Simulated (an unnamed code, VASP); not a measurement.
## Two plane-wave programs on FePt

INCAR

```
SYSTEM = FePt
PREC     = Accurate       ! precision mode
ENCUT    = 690            ! plane-wave cutoff, eV
EDIFF    = 1E-6           ! SCF threshold, eV
ISMEAR   = -1             ! smearing method
SIGMA    = 0.05           ! smearing width, eV
LREAL    = .FALSE.        ! projectors in reciprocal space
LASPH    = .TRUE.         ! aspherical terms in the spheres
NELM     = 200            ! most SCF steps
ALGO     = Normal         ! electronic algorithm
ISIF     = 2              ! what is computed and relaxed
LWAVE    = .FALSE.        ! write WAVECAR
LCHARG   = .TRUE.         ! write CHGCAR
ISPIN    = 2              ! spin polarisation
MAGMOM   = 0 3            ! initial moments
LORBIT   = 11             ! projections on sites
LMAXMIX  = 4              ! l up to which the mixer works
LELF     = .TRUE.         ! ELF
LVHAR    = .TRUE.       
NBANDS   = 28             ! bands
GGA_COMPAT= .FALSE.
```

File KPOINTS:

```
Automatic mesh
0
G
  10 10 7
  0 0 0
```

File POSCAR:

```
FePt
1.0
    2.7415369495      0.0000000000      0.0000000000
    0.0000000000      2.7415369495      0.0000000000
    0.0000000000      0.0000000000      3.7446364796
Pt Fe
1 1
Direct
    0.5000000000      0.5000000000      0.5000000000
    0.0000000000      0.0000000000      0.0000000000
```

input.yaml

```yaml
crystal:
  lattice:
    - [2.7415369495, 0.0, 0.0]
    - [0.0, 2.7415369495, 0.0]
    - [0.0, 0.0, 3.7446364796]
  atoms:
    - { symbol: Pt, position: [0.5, 0.5, 0.5] }
    - { symbol: Fe, position: [0.0, 0.0, 0.0], spin: 3.0 }
hamiltonian:
  xc: lda
  pseudopotentials: { kind: paw }
magnetization:
  spin_polarized: true
kpoints:
  mp_grid: { grid: [10, 10, 7] }
scf:
  occupations: { method: fermi_dirac, width: 0.05 }
output:
  forces: true
  stress: true
  eigenvalues: true
  write_density: true
  write_potential: true
  elf: true
  volumetric_format: npy
```

Alike in both runs: task single point; functional LDA; k mesh 10 × 10 × 7; occupations fermi-dirac, width 0.05 eV; collinear spin.

|  | VASP | unnamed code |
| --- | --- | --- |
| version | VASP 6.6.1 | unnamed code |
| potentials or method | VASP PAW LDA potentials, release 64 (Pt_sv_GW, Fe_sv) | unnamed-code PAW |
| plane-wave cutoff (eV) | 690 | 420 |
| valence electrons in the cell | 34 | 34 |

```tsv
	VASP	unnamed code	unnamed code less VASP
gap on the k mesh at the Fermi level (eV)	none	none	-
pressure (GPa)	-16.9	-16.3	+0.60
traceless stress, the component that is largest in VASP (GPa)	0.81	0.81	+0.004
net moment per atom (μB)	1.61	1.62	+0.014
size of the moment on the site where the two differ most (μB)	2.74	2.90	+0.155
```

LDA's correlation is that of Perdew and Zunger in VASP and of Perdew and Wang (1992) in the unnamed code. Site moments also hang on the region over which each program counts them. A gap of «none» marks a metal or a gap that the smearing closes.

Spin-orbit coupling is off throughout.

How long it took:

|  | VASP | unnamed code |
| --- | --- | --- |
| wall time | not given | 4.8 s |
| run on | 1 core | 2 threads |
| processor | Intel Xeon Platinum 8259CL (Skylake/Cascade Lake) | Arm Neoverse V2 |
| launch command | `mpirun -np 1 vasp_std > vasp.out` | `dft run input.yaml --threads 2 --pin off --max-ram 5632MiB --backend cpu --events-out ev --progress --plain --runs-dir out` |

Each time is that of a single run on a host shared with other jobs, which can slow it. A run may also have computed things that aren't shown. The unnamed code was a development build.
